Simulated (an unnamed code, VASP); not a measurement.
**One calculation of KSiH, two programs**

```
K Si H
1.0
     3.47360    0.00000    0.00000
    -1.73680    3.00823    0.00000
     0.00000    0.00000    5.59400
K Si H
1 1 1
Direct
  0.00000 0.00000 0.00000
  0.33333 0.66667 0.50000
  0.66667 0.33333 0.50000
```

Change from the starting cell: species swapped into the EuAlSi type (P-6m2, No. 187).

Alike in both runs: functional PBE; k mesh 18 × 18 × 8; occupations gaussian, width 0.1 eV; no spin polarisation.

The unnamed code relaxed the structure, and its values are those at the end. VASP's run is a single point on that final structure, the one shown.

|  | VASP | unnamed code |
| --- | --- | --- |
| version | VASP 6.6.1 | unnamed code |
| potentials or method | VASP PAW PBE potentials, release 64 (K_sv, Si, H) | scalar-relativistic, plane waves, PAW |
| plane-wave cutoff (eV) | 500 | 420 |
| valence electrons in the cell | 14 | 14 |

|  | VASP | unnamed code | unnamed code less VASP |
| --- | --- | --- | --- |
| gap on the k mesh at the Fermi level (eV) | none | none | - |
| pressure (GPa) | 0.0 | 0.0 | 0.00 |

A gap of «none» marks a metal or a gap that the smearing closes.

Time and hardware:

|  | unnamed code | VASP |
| --- | --- | --- |
| wall time | 60 s | not given |
| run on | 1 thread | 1 core |
| processor | Intel Xeon at 2.7 GHz | virtual AMD Turin |
| launch command | `dft run input.yaml --threads 1 --pin off --max-ram 2560MiB --backend cpu --events-out ev --progress --plain --runs-dir out` | `mpirun -np 1 vasp_std > vasp.out` |

Each run was timed once on a shared host, so it is rough. The unnamed code's time covers its whole relaxation, of 4 steps. The unnamed code was a development build. These times show the scale of the cost.
